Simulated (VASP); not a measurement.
**Cu4WS4: single point with PBE**

Cu4WS4:

```
CELL_PARAMETERS angstrom
4.81428 0.00000 0.00000
-2.40714 4.16929 0.00000
0.00000 0.00000 9.48110
ATOMIC_POSITIONS crystal
Cu 0.50000 0.00000 0.00000
Cu 0.00000 0.50000 0.00000
Cu 0.50000 0.50000 0.00000
Cu 0.00000 0.00000 0.50000
W 0.00000 0.00000 0.00000
S 0.00000 0.00000 0.29284
S 0.00000 0.00000 0.70716
S 0.33333 0.66667 0.50000
S 0.66667 0.33333 0.50000
```

The cell was generated, and may not be a known phase.

```
Program                : VASP 6.6.1
Task                   : single point
Functional             : PBE
Potentials or basis    : VASP PAW PBE potentials, release 64 (Cu, W_sv, S)
Cutoff                 : 520 eV
k mesh                 : 6 × 6 × 2
Occupations            : gaussian, width 0.1 eV
Spin                   : collinear spin
Starting moments       : [1.0, 1.0, 1.0, 1.0, 0.0, 0.0, 0.0, 0.0, 0.0] μB
Dipole correction      : no
Further INCAR settings : ALGO = Normal; EDIFF = 1e-06; NBANDS = 55
```

```yaml
Pressure: 1.7 GPa
Largest_force: 6.180 eV/Å
Band_gap_on_the_k_mesh: zero (filled and empty bands overlap)
Net_moment: 0.00 μB per cell
Valence_electrons_inside_the_program's_atomic_spheres: Cu 10.09, 10.19 (each value once); W 11.95; S 3.63, 3.49 (each value once)
```

Forces on the atoms (eV/Å):
```
Cu   0.000  0.000  0.000
Cu   0.000  0.000  0.000
Cu   0.000  0.000  0.000
Cu   0.000  0.000  0.000
W    0.000  0.000  0.000
S    0.000  0.000 -6.180
S    0.000  0.000  6.180
S    0.000  0.000  0.000
S    0.000  0.000  0.000
```

Stress tensor (GPa, compression positive):
```
 5.22  0.00  0.00
 0.00  5.22  0.00
 0.00  0.00 -5.19
```

Levels at points of the mesh, in eV from the Fermi level:
Spin up:
```
           k point  band 37  band 38  band 39  band 40  band 41  band 42  band 43  band 44  band 45  band 46
(0.00, 0.00, 0.00)    -0.67    -0.67     0.11     0.23     0.23     0.78     0.78     1.13     1.13     1.34
(0.50, 0.00, 0.00)    -1.12    -1.02    -0.90    -0.87    -0.64    -0.18     0.18     0.82     0.83     1.40
(0.00, 0.00, 0.50)    -0.64    -0.64     0.04     0.04     0.11     0.78     0.78     1.28     1.28     1.35
(0.50, 0.00, 0.50)    -1.16    -0.86    -0.71    -0.52    -0.18     0.04     0.36     0.39     0.71     1.40
```
Spin down:
| k point | band 37 | band 38 | band 39 | band 40 | band 41 | band 42 | band 43 | band 44 | band 45 | band 46 |
| --- | --- | --- | --- | --- | --- | --- | --- | --- | --- | --- |
| (0.00, 0.00, 0.00) | -0.67 | -0.67 | 0.11 | 0.23 | 0.23 | 0.78 | 0.78 | 1.13 | 1.13 | 1.34 |
| (0.50, 0.00, 0.00) | -1.12 | -1.02 | -0.90 | -0.87 | -0.64 | -0.18 | 0.18 | 0.83 | 0.83 | 1.40 |
| (0.00, 0.00, 0.50) | -0.64 | -0.64 | 0.04 | 0.04 | 0.11 | 0.78 | 0.78 | 1.28 | 1.28 | 1.35 |
| (0.50, 0.00, 0.50) | -1.16 | -0.86 | -0.71 | -0.52 | -0.18 | 0.04 | 0.36 | 0.39 | 0.71 | 1.40 |

Wall time 9.6 min on 1 thread of Intel(R) Xeon(R) Platinum 8259CL CPU @ 2.50GHz (Skylake/Cascade Lake), on a shared host, peak memory 0.5 GiB.

Caveat: the stress differs along the axes, from -5 to 5 GPa; spin-orbit coupling is left out, which moves the levels of the heavy elements; forces of over 1 eV/Å act on the atoms, so gaps and moduli don't describe the material at rest. With open d or f shells a metallic result of PBE can be an artefact of self-interaction; +U or a hybrid may open a gap.
